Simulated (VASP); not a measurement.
# LiRu12 (a cell with a defect) in VASP: a series of runs

The runs below take LiRu12 (a cell with a defect) through single point, with PBE.

Program: VASP 6.6.1. These are calculated values, not measurements. Logs are shortened: lines on timing, memory, paths and dates and some standing lists are left out, and cuts for length are marked.

### Step 1. The cell of the first run

The cell holds a defect, 13 atoms: a = 5.400 Å, b = 8.100 Å, c = 4.277 Å, α = 90.00°, β = 90.00°, γ = 120.00°.

### Step 2. Single point, PBE

File INCAR:

```
PREC     = Accurate       # precision mode
ENCUT    = 650            # plane-wave cutoff, eV
EDIFF    = 1E-6           # SCF threshold, eV
ISMEAR   = 0              # smearing method
SIGMA    = 0.15           # smearing width, eV
LREAL    = False          # projectors in reciprocal space
LASPH    = True           # aspherical terms in the spheres
NELM     = 120            # most SCF steps
ALGO     = Normal         # electronic algorithm
ISIF     = 2              # what is computed and relaxed
LWAVE    = False          # write WAVECAR
LCHARG   = False          # write CHGCAR
GGA      = PE             # functional
NBANDS   = 98             # bands
GGA_COMPAT= False
```

File KPOINTS:

```
regular mesh
0
Gamma
  4 3 4
```

File POSCAR:

```
LiRu12
1.0
    5.4000000000      0.0000000000      0.0000000000
   -4.0500000000      7.0148060000      0.0000000000
    0.0000000000      0.0000000000      4.2768000000
Ru Li
12 1
Direct
   -0.0120136118      0.0087328347     -0.0078374568
    0.1543852907      0.2309516777      0.4718854860
   -0.0015434529      0.3310109438     -0.0369705260
    0.1820017637      0.5774569756      0.5150549854
    0.0025209401      0.6956224620     -0.0316064577
    0.1549507498      0.8978992216      0.4807788785
    0.4874758120      0.0083085098     -0.0020140376
    0.6399151889      0.2105729354      0.5103273692
    0.4603639378      0.3287049805     -0.0363621382
    0.6439502596      0.5751552829      0.5156776426
    0.4879474243      0.6751516398      0.0068178185
    0.6543544833      0.8974037393      0.4865520005
    0.8211889144      0.4530860070      1.2393124155
```

Potentials or basis: VASP PAW PBE potentials, release 64 (Ru_pv, Li_sv).

Launch:

```
$ cat potpaw_PBE.64/Ru_pv/POTCAR potpaw_PBE.64/Li_sv/POTCAR > POTCAR
$ mpirun -np 1 vasp_std > vasp.out
```

OUTCAR:

```text
PREC = Accurate
   ENCUT = 650
   EDIFF = 1E-6
   ISMEAR = 0
   LREAL = False
   LASPH = True
   NELM = 120
   ISIF = 2
   GGA = PE

 ion  position               nearest neighbor table
   1  0.988  0.009  0.992-   9 2.57   2 2.58   5 2.58   3 2.59   6 2.61  12 2.63  12 2.67   6 2.69
                             7 2.70   7 2.70  11 2.70   2 2.72
   2  0.154  0.231  0.472-   3 2.54   9 2.54   1 2.58   9 2.60   3 2.60   6 2.70  12 2.70   8 2.70
                             8 2.71   1 2.72  10 2.73   4 2.74
   3  0.998  0.331  0.963-  13 2.06   9 2.50   2 2.54   8 2.56   4 2.58   1 2.59   2 2.60   7 2.69
                            11 2.72   8 2.88   9 2.90   4 2.93   5 2.94
   4  0.182  0.577  0.515-  13 2.06  10 2.50  11 2.54   5 2.56  12 2.57   3 2.58  11 2.60   6 2.68
                             2 2.74   5 2.87  10 2.90   3 2.93   8 2.95
   5  0.003  0.696  0.968-  13 2.06   6 2.52   4 2.56  10 2.56   1 2.58   7 2.58   6 2.61  11 2.70
                            11 2.71   4 2.87  10 2.88   3 2.94   9 2.95
   6  0.155  0.898  0.481-   5 2.52   8 2.58   7 2.58   1 2.61   5 2.61   4 2.68   1 2.69  10 2.69
                            12 2.70   2 2.70  12 2.70   7 2.70
   7  0.487  0.008  0.998-   8 2.52   5 2.58   6 2.58  12 2.61   8 2.61   9 2.68  12 2.69   3 2.69
                             1 2.70  11 2.70   1 2.70   6 2.70
   8  0.640  0.211  0.510-  13 2.06   7 2.52   9 2.56   3 2.56  12 2.58   6 2.58   7 2.61   2 2.70
                             2 2.71   9 2.87   3 2.88  10 2.94   4 2.95
   9  0.460  0.329  0.964-  13 2.06   3 2.50   2 2.54   8 2.56   1 2.57  10 2.58   2 2.60   7 2.68
                            11 2.74   8 2.87   3 2.90  10 2.93   5 2.95
  10  0.644  0.575  0.516-  13 2.06   4 2.50  11 2.54   5 2.56   9 2.58  12 2.59  11 2.60   6 2.69
                             2 2.73   5 2.88   4 2.90   9 2.93   8 2.94
  11  0.488  0.675  0.007-  10 2.54   4 2.54  12 2.58   4 2.60  10 2.60   7 2.70   1 2.70   5 2.70
                             5 2.71  12 2.72   3 2.72   9 2.74
  12  0.654  0.897  0.487-   4 2.57  11 2.58   8 2.58  10 2.59   7 2.61   1 2.63   1 2.67   7 2.69
                             6 2.70   6 2.70   2 2.70  11 2.72
  13  0.821  0.453  0.239-   3 2.06  10 2.06   5 2.06   8 2.06   9 2.06   4 2.06

  LATTYP: Found a simple monoclinic cell.
 ALAT       =     5.4000000000
 B/A-ratio  =     0.7920000000
 C/A-ratio  =     1.3228756972
 COS(beta)  =    -0.1889822305

  Lattice vectors:

 A1 = (   5.4000000000,   0.0000000000,   0.0000000000)
 A2 = (   0.0000000000,   0.0000000000,   4.2768000000)
 A3 = (  -1.3500000000,  -7.0148060000,   0.0000000000)

Analysis of symmetry for initial positions (statically):
=====================================================================
 Subroutine PRICEL returns:
 Original cell was already a primitive cell.

 Routine SETGRP: Setting up the symmetry group for a
 simple monoclinic supercell.

 Subroutine GETGRP returns: Found  1 space group operations
 (whereof  1 operations were pure point group operations)
 out of a pool of  4 trial point group operations.

The static configuration has the point symmetry C_1 .

Analysis of symmetry for dynamics (positions and initial velocities):
=====================================================================
 Subroutine PRICEL returns:
 Original cell was already a primitive cell.

 Routine SETGRP: Setting up the symmetry group for a
 simple monoclinic supercell.

 Subroutine GETGRP returns: Found  1 space group operations
 (whereof  1 operations were pure point group operations)
 out of a pool of  4 trial point group operations.

The dynamic configuration has the point symmetry C_1 .

 Subroutine INISYM returns: Found  1 space group operations
 (whereof  1 operations are pure point group operations),
 and found     1 'primitive' translations

----------------------------------------------------------------------------------------

                                     Primitive cell

  volume of cell :     162.0050

  direct lattice vectors                    reciprocal lattice vectors
     5.400000000  0.000000000  0.000000000     0.185185185  0.106916713  0.000000000
    -4.050000000  7.014806000  0.000000000     0.000000000  0.142555617  0.000000000
     0.000000000  0.000000000  4.276800000     0.000000000  0.000000000  0.233819678

  length of vectors
     5.400000000  8.100000199  4.276800000     0.213833431  0.142555617  0.233819678

  position of ions in fractional coordinates (direct lattice)
     0.987986388  0.008732835  0.992162543
[... 46 lines left out ...]

  Shift w.r.t. Gamma in fractional coordinates (k-lattice)
     0.000000000  0.000000000  0.000000000

 Subroutine IBZKPT returns following result:
 ===========================================

 Found     26 irreducible k-points:

 Following reciprocal coordinates:
            Coordinates               Weight
  0.000000  0.000000  0.000000      1.000000
  0.250000  0.000000  0.000000      2.000000
  0.500000  0.000000  0.000000      1.000000
  0.000000  0.333333  0.000000      2.000000
  0.250000  0.333333  0.000000      2.000000
  0.500000  0.333333  0.000000      2.000000
[... 16 lines left out ...]
  0.000000  0.333333  0.500000      2.000000
  0.250000  0.333333  0.500000      2.000000
 [... further k-points ...]
   k-points           NKPTS =     26   k-points in BZ     NKDIM =     26   number of bands    NBANDS=     98
   number of dos      NEDOS =    301   number of ions     NIONS =     13
   total plane-waves  NPLWV = 120960
   dimension x,y,z NGX =    48 NGY =   70 NGZ =   36
   dimension x,y,z NGXF=    96 NGYF=  140 NGZF=   72
   ions per type =              12   1
   NGX,Y,Z   is equivalent  to a cutoff of  14.78, 14.37, 13.99 a.u.
   NGXF,Y,Z  is equivalent  to a cutoff of  29.55, 28.73, 27.99 a.u.
 SYSTEM =  unknown system
   PREC   = accura    normal or accurate (medium, high low for compatibility)
   ISTART =      0    job   : 0-new  1-cont  2-samecut
   ICHARG =      2    charge: 1-file 2-atom 10-const
   ISPIN  =      1    spin polarized calculation?
   LNONCOLLINEAR =      F non collinear calculations
   LSORBIT =      F    spin-orbit coupling
   LASPH  =      T    aspherical Exc in radial PAW
   ENCUT  =  650.0 eV  47.77 Ry    6.91 a.u.  11.23 16.84  8.89*2*pi/ulx,y,z
   NELM   =    120;   NELMIN=  2; NELMDL= -5     # of ELM steps
   EDIFF  = 0.1E-05   stopping-criterion for ELM
   LREAL  =      F    real-space projection
   EDIFFG = 0.1E-04   stopping-criterion for IOM
   NSW    =      0    number of steps for IOM
   IBRION =     -1    ionic relax: 0-MD 1-quasi-New 2-CG
   NFREE  =      0    steps in history (QN), initial steepest desc. (CG)
   ISIF   =      2    stress and relaxation
   ISYM   =      2    0-nonsym 1-usesym 2-fastsym
   POTIM  = 0.5000    time-step for ionic-motion
   TEBEG  =    0.0;   TEEND  =   0.0 temperature during run
   PSTRESS=    0.0 pullay stress
   NELECT =     171.0000    total number of electrons
   NUPDOWN=      -1.0000    fix difference up-down
   EMIN   =  10.00;   EMAX   =-10.00  energy-range for DOS
   EFERMI =   0.00;   METHOD = LEGACY
   ISMEAR =     0;   SIGMA  =   0.15  broadening in eV -4-tet -1-fermi 0-gaus
   EFERMI_NEDOS =   21; number of points for ismear=-14 and -15
   IALGO  =     38    algorithm
   IMIX   =      4    mixing-type and parameters
     AMIX     =   0.40;   BMIX     =  1.00
     AMIX_MAG =   1.60;   BMIX_MAG =  1.00
  volume/ion in A,a.u.               =      12.46        84.10
  Fermi-wavevector in a.u.,A,eV,Ry     =   1.666853  3.149896 37.802432  2.778400
  Thomas-Fermi vector in A             =   2.752977
   LORBIT       =      0    0 simple, 1 ext, 2 COOP (PROOUT), +10 PAW based schemes
   GGA     = PE    functional components
   LHFCALC =     F    Hartree Fock is set to
   AEXX    =    0.0000 exact exchange contribution
   IVDW    =     0    specifies the selected vdW correction
   LEPSILON=     F    determine dielectric tensor
   LRPA    =     F    only Hartree local field effects (RPA)
 non-spin polarized calculation
 Gauss-broadening in eV      SIGMA  =   0.15
  energy-cutoff  :      650.00
  volume of cell :      162.00
 maximum number of plane-waves:      6124
 NGX is ok and might be reduce to    48

 number of electron     171.0000000 magnetization

 Free energy of the ion-electron system (eV)
  ---------------------------------------------------
  ext. energy  EPLUGINS =         0.00000000
  ---------------------------------------------------
  free energy    TOTEN  =      -107.63696889 eV

  energy without entropy =     -107.53922625  energy(sigma->0) =     -107.58809757

 E-fermi :  13.4539     XC(G=0): -14.2433

 val. band max:       13.4243485589   @ k =   0.0000   0.0000   0.2500
 cond. band min:      13.4650292256   @ k =   0.0000   0.3333   0.0000
 fundamental gap:      0.0406806667
 Fermi energy:        13.4538674229

 k-point     1 :       0.0000    0.0000    0.0000
  band No.  band energies     occupation
      1     -32.3700      2.00000
      2     -30.4383      2.00000
      3     -30.2280      2.00000
      4     -30.2211      2.00000
      5     -30.1808      2.00000
      6     -30.1647      2.00000
[... 2389 lines left out ...]
     96      14.7351      0.00000
     97      14.7927      0.00000

 [... further k-points ...]

 [bands above 97 left out]

------------------------ aborting loop because EDIFF is reached ----------------------------------------

  FORCE on cell =-STRESS in cart. coord.  units (eV):
  Direction    XX          YY          ZZ          XY          YZ          ZX
  --------------------------------------------------------------------------------------
  -------------------------------------------------------------------------------------
  Total       26.3500895     27.2783656     28.1303114      0.2490901      0.4223658     -0.2201547
  in kB      260.5939392    269.7742929    278.1997631      2.4634209      4.1770622     -2.1772590
  external PRESSURE =     269.5226651 kB  Pullay stress =       0.0000000 kB

 VOLUME and BASIS-vectors are now :
 -----------------------------------------------------------------------------
  energy-cutoff  :      650.00
  volume of cell :      162.00
      direct lattice vectors                 reciprocal lattice vectors
     5.400000000  0.000000000  0.000000000     0.185185185  0.106916713  0.000000000
    -4.050000000  7.014806000  0.000000000     0.000000000  0.142555617  0.000000000
     0.000000000  0.000000000  4.276800000     0.000000000  0.000000000  0.233819678

 POSITION                                       TOTAL-FORCE (eV/Angst)
 -----------------------------------------------------------------------------------
      5.29976      0.06126      4.24328        -0.000847     -0.011273     -0.007969
     -0.10167      1.62008      2.01816         0.001335      0.007910      0.004944
      4.05107      2.32198      4.11868         0.006069     -0.008266     -0.007796
     -1.35589      4.05075      2.20279         0.007339      0.007960      0.007006
     -2.80366      4.87966      4.14163         0.000031      0.009043     -0.004502
     -2.79976      6.29859      2.05620        -0.004559     -0.007025      0.001169
      2.59872      0.05828      4.26819         0.004137      0.004355     -0.003747
      2.60272      1.47713      2.18257        -0.000432     -0.010407      0.004872
      1.15471      2.30580      4.12129        -0.006961     -0.010607     -0.006815
      1.14795      4.03460      2.20545        -0.007042      0.007553      0.008235
     -0.09945      4.73606      0.02916        -0.001303     -0.001959     -0.003534
     -0.10097      6.29511      2.08089         0.001877      0.012961      0.008067
      2.59942      3.17831      1.02349         0.000355     -0.000246      0.000071
 -----------------------------------------------------------------------------------
    total drift:                                0.000072     -0.000022     -0.000533

  FREE ENERGIE OF THE ION-ELECTRON SYSTEM (eV)
  ---------------------------------------------------
  free  energy   TOTEN  =      -107.6369688921 eV

  energy  without entropy=     -107.5392262488  energy(sigma->0) =     -107.58809757
```

It took 8.9 min on 1 thread of Intel Xeon 6975P-C (Granite Rapids), shared host; peak memory 0.57 GiB.

Results:

| Quantity | Value |
| --- | --- |
| Free energy | -107.6370 eV |
| Pressure | 27.0 GPa |
| Largest force | 0.015 eV/Å |
| Band gap on the k mesh | zero (an odd number of electrons rules out a gap without spin polarisation) |

Forces in eV/Å, atoms in the order of the input:
```
Ru  -0.001 -0.011 -0.008
Ru   0.001  0.008  0.005
Ru   0.006 -0.008 -0.008
Ru   0.007  0.008  0.007
Ru   0.000  0.009 -0.005
Ru  -0.005 -0.007  0.001
Ru   0.004  0.004 -0.004
Ru   0.000 -0.010  0.005
Ru  -0.007 -0.011 -0.007
Ru  -0.007  0.008  0.008
Ru  -0.001 -0.002 -0.004
Ru   0.002  0.013  0.008
Li   0.000  0.000  0.000
```

Caveat: the k points lie up to 0.37 Å⁻¹ apart, too coarse for converged energies and pressures of a metal.

### Step 3. Single point, PBE

File INCAR:

```
SYSTEM = LiRu12
  PREC = Accurate
  ENCUT = 650
  EDIFF = 1E-6
  ISMEAR = 0
  SIGMA = 0.15
  LREAL = .False.
  LASPH = .True.
  NELM = 120
  ALGO = Normal
  ISIF = 2
  LWAVE = .False.
  LCHARG = .False.
  GGA = PE
  NBANDS = 98
  GGA_COMPAT = .False.
```

File KPOINTS:

```
Automatic mesh
0
Gamma
  4 3 4
  0 0 0
```

File POSCAR:

```
LiRu12
1.0
    5.4000000000      0.0000000000      0.0000000000
   -4.0500000000      7.0148060000      0.0000000000
    0.0000000000      0.0000000000      4.2768000000
Ru Li
12 1
Direct
   -0.0129384321      0.0088324609      0.0076847175
    0.1537095603      0.2312445989      0.5277275065
   -0.0024954890      0.3312326813      0.0364188178
    0.1812670299      0.5777049287      0.4845524691
    0.0018072875      0.6957536673      0.0314934063
    0.1541747044      0.8981581244      0.5190813225
    0.4867704367      0.0084240391      0.0020220726
    0.6392017644      0.2108038341      0.4896906566
    0.4594243420      0.3286692462      0.0359516461
    0.6432318943      0.5753556121      0.4837093154
    0.4871688699      0.6752320734     -0.0073000842
    0.6537230762      0.8976369411      0.5131991208
    0.8203339309      0.4535091918      0.7602172185
```

Potentials or basis: VASP PAW PBE potentials, release 64 (Ru_pv, Li_sv).

Launch:

```
$ cat potpaw_PBE.64/Ru_pv/POTCAR potpaw_PBE.64/Li_sv/POTCAR > POTCAR
$ mpirun -np 1 vasp_std > vasp.out
```

OUTCAR:

```text
SYSTEM = LiRu12
   PREC = Accurate
   ENCUT = 650
   EDIFF = 1E-6
   ISMEAR = 0
   LREAL = .False.
   LASPH = .True.
   NELM = 120
   ISIF = 2
   GGA = PE

 ion  position               nearest neighbor table
   1  0.987  0.009  0.008-   9 2.57   2 2.58   5 2.58   3 2.59   6 2.61  12 2.63  12 2.67   6 2.69
                             7 2.70   7 2.70  11 2.70   2 2.72
   2  0.154  0.231  0.528-   3 2.54   9 2.54   1 2.58   9 2.60   3 2.60   6 2.70  12 2.70   8 2.70
                             8 2.71   1 2.72  10 2.72   4 2.74
   3  0.998  0.331  0.036-  13 2.06   9 2.50   2 2.54   8 2.56   4 2.58   1 2.59   2 2.60   7 2.69
                            11 2.72   8 2.88   9 2.90   4 2.93   5 2.94
   4  0.181  0.578  0.485-  13 2.06  10 2.50  11 2.54   5 2.56  12 2.57   3 2.58  11 2.60   6 2.68
                             2 2.74   5 2.87  10 2.90   3 2.93   8 2.95
   5  0.002  0.696  0.031-  13 2.06   6 2.52   4 2.56  10 2.56   1 2.58   7 2.58   6 2.61  11 2.70
                            11 2.71   4 2.87  10 2.88   3 2.94   9 2.95
   6  0.154  0.898  0.519-   5 2.52   8 2.58   7 2.59   1 2.61   5 2.61   4 2.68   1 2.69  10 2.69
                             2 2.70  12 2.70  12 2.70   7 2.70
   7  0.487  0.008  0.002-   8 2.52   5 2.58   6 2.59  12 2.61   8 2.61   9 2.67  12 2.68   3 2.69
[... 2636 lines left out ...]
  Direction    XX          YY          ZZ          XY          YZ          ZX
  --------------------------------------------------------------------------------------
  -------------------------------------------------------------------------------------
  Total       26.3368605     27.2813022     28.1218321      0.2668809     -0.4251140      0.2324161
  in kB      260.4631092    269.8033344    278.1159062      2.6393667     -4.2042411      2.2985210
  external PRESSURE =     269.4607833 kB  Pullay stress =       0.0000000 kB

 VOLUME and BASIS-vectors are now :
 -----------------------------------------------------------------------------
  energy-cutoff  :      650.00
  volume of cell :      162.00
      direct lattice vectors                 reciprocal lattice vectors
     5.400000000  0.000000000  0.000000000     0.185185185  0.106916713  0.000000000
    -4.050000000  7.014806000  0.000000000     0.000000000  0.142555617  0.000000000
     0.000000000  0.000000000  4.276800000     0.000000000  0.000000000  0.233819678

 POSITION                                       TOTAL-FORCE (eV/Angst)
 -----------------------------------------------------------------------------------
      5.29436      0.06196      0.03287         0.003166      0.000356      0.001331
     -0.10651      1.62214      2.25698        -0.004312     -0.007724     -0.003649
      4.04503      2.32353      0.15576         0.018091     -0.008973      0.017159
     -1.36086      4.05249      2.07233         0.013970      0.000477     -0.000050
     -2.80804      4.88058      0.13469        -0.000500      0.026018     -0.003075
     -2.80500      6.30040      2.22001         0.003433     -0.014608     -0.003775
      2.59444      0.05909      0.00865        -0.004418      0.004701     -0.007112
      2.59793      1.47875      2.09431         0.000545     -0.014446     -0.015551
      1.14978      2.30555      0.15376        -0.004122      0.002760      0.013760
      1.14326      4.03601      2.06873        -0.019672      0.004096     -0.006601
     -0.10398      4.73662      4.24558        -0.002647      0.003255      0.006245
     -0.10532      6.29675      2.19485        -0.005854      0.007231     -0.004617
      2.59309      3.18128      3.25130         0.002321     -0.003143      0.005936
 -----------------------------------------------------------------------------------
    total drift:                                0.000218     -0.000128      0.000390

  FREE ENERGIE OF THE ION-ELECTRON SYSTEM (eV)
  ---------------------------------------------------
  free  energy   TOTEN  =      -107.6369165166 eV

  energy  without entropy=     -107.5390959985  energy(sigma->0) =     -107.58800626
```

stdout:

```text
POSCAR found type information on POSCAR RuLi
 POSCAR found :  2 types and      13 ions
 scaLAPACK will be used
 LDA part: xc-table for (Slater+PW92), standard interpolation
 POSCAR, INCAR and KPOINTS ok, starting setup
 FFT: planning ... GRIDC
 FFT: planning ... GRID_SOFT
 FFT: planning ... GRID
 WAVECAR not read
 entering main loop
```

It took 37 min on 1 thread of Oxide Virtual Turin-like, shared host; peak memory 0.54 GiB.

Results:

* Free energy: -107.6369 eV
* Pressure: 26.9 GPa
* Largest force: 0.026 eV/Å
* Band gap on the k mesh: zero (an odd number of electrons rules out a gap without spin polarisation)

Forces on the atoms (eV/Å):
```
Ru   0.003  0.000  0.001
Ru  -0.004 -0.008 -0.004
Ru   0.018 -0.009  0.017
Ru   0.014  0.000  0.000
Ru  -0.001  0.026 -0.003
Ru   0.003 -0.015 -0.004
Ru  -0.004  0.005 -0.007
Ru   0.001 -0.014 -0.016
Ru  -0.004  0.003  0.014
Ru  -0.020  0.004 -0.007
Ru  -0.003  0.003  0.006
Ru  -0.006  0.007 -0.005
Li   0.002 -0.003  0.006
```

Levels at points of the mesh, in eV from the Fermi level:
```
           k point  band 83  band 84  band 85  band 86  band 87  band 88
(0.00, 0.00, 0.00)    -0.17     0.11     0.21     0.26     0.33     0.56
(0.50, 0.00, 0.00)    -0.91    -0.84    -0.65    -0.42    -0.27    -0.25
(0.00, 0.00, 0.50)    -0.77     0.04     0.21     0.24     0.39     0.40
(0.50, 0.00, 0.50)    -1.19    -1.12    -0.83     0.10     0.18     0.35
```

Caveat: the k points lie up to 0.37 Å⁻¹ apart, too coarse for converged energies and pressures of a metal.

The gap in the log of VASP goes by the Fermi energy; the results here count the filled bands.